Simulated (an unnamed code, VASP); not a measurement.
**Two plane-wave programs on Al3Cu**

```
Al Cu
1.0
     3.66887    0.00000    0.00000
     0.00000    3.66887    0.00000
     0.00000    0.00000    4.14216
Al Cu
3 1
Direct
  0.00000 0.50000 0.50000
  0.50000 0.00000 0.50000
  0.50000 0.50000 0.00000
  0.00000 0.00000 0.00000
```

Alike in both runs: task single point; functional LDA; k mesh 12 × 12 × 12; occupations gaussian, width 0.15 eV; no spin polarisation.

```csv
,VASP,unnamed code
version,VASP 6.6.1,unnamed code
potentials or method,"VASP PAW LDA potentials, release 64 (Al, Cu), cutoff 520 eV","scalar-relativistic, plane waves, PAW"
valence electrons in the cell,20,28
```

|  | VASP | unnamed code | unnamed code less VASP |
| --- | --- | --- | --- |
| gap on the k mesh at the Fermi level (eV) | none | none | - |
| pressure (GPa) | 4.4 | 4.1 | -0.31 |
| traceless stress, the component that is largest in VASP (GPa) | -8.48 | -8.47 | +0.019 |

LDA's correlation is that of Perdew and Zunger in VASP and of Perdew and Wang (1992) in the unnamed code. A gap of «none» marks a metal or a gap that the smearing closes. VASP's potentials hold 20 valence electrons a cell and the unnamed code's 28, so a difference there can come from the potentials and not from the codes.

How long it took:

|  | VASP | unnamed code |
| --- | --- | --- |
| wall time | not given | 20 s |
| run on | 1 core | 2 threads |
| processor | Intel Xeon 6975P-C | Arm Neoverse N1 |
| launch command | `mpirun -np 1 vasp_std > vasp.out` | `dft run input.yaml --threads 2 --pin off --max-ram 4096MiB --backend cpu --events-out ev --progress --plain --runs-dir out` |

Each run was timed once on a host shared with other jobs, which can slow it. A time includes anything else that the run computed. The unnamed code was a development build.
